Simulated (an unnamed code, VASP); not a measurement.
# AgI: VASP beside the unnamed code

```
CELL_PARAMETERS angstrom
4.62762 0.00000 0.00000
-2.31381 4.02777 0.00000
0.00000 0.00000 7.59930
ATOMIC_POSITIONS crystal
Ag 0.33317 0.66635 0.00025
Ag 0.66683 0.33365 0.50025
I 0.33428 0.66856 0.37475
I 0.66572 0.33144 0.87475
```

Change from the starting cell: uniaxial_x strain -0.5%.

Alike in both runs: task single point; functional PBE; k mesh 6 × 6 × 4; occupations fermi-dirac, width 0.02 eV; no spin polarisation.

|  | VASP | unnamed code |
| --- | --- | --- |
| version | VASP 6.6.1 | unnamed code |
| potentials or method | VASP PAW PBE potentials, release 64 (Ag, I) | plane waves, PAW |
| plane-wave cutoff (eV) | 500 | 420 |
| valence electrons in the cell | 36 | 72 |

```tsv
	VASP	unnamed code	unnamed code less VASP
gap on the k mesh at the Fermi level (eV)	1.36	1.36	-0.002
pressure (GPa)	0.7	0.8	+0.06
```

VASP's potentials hold 36 valence electrons a cell and the unnamed code's 72, so a difference there can come from the potentials and not from the codes.

Spin-orbit coupling is off throughout.

How long it took:

|  | VASP | unnamed code |
| --- | --- | --- |
| wall time | not given | 31 s |
| run on | 1 core | 2 threads |
| processor | Intel Xeon 6975P-C (Granite Rapids) | not recorded |
| launch command | `mpirun -np 1 vasp_std > vasp.out` | `dft run input.yaml --threads 2 --pin off --max-ram 2211MiB --backend cpu --events-out ev --progress --plain --runs-dir out` |

Each time is that of a single run on a host shared with other jobs, which can slow it. A time includes anything else that the run computed. The unnamed code was a development build. These times show the scale of the cost.
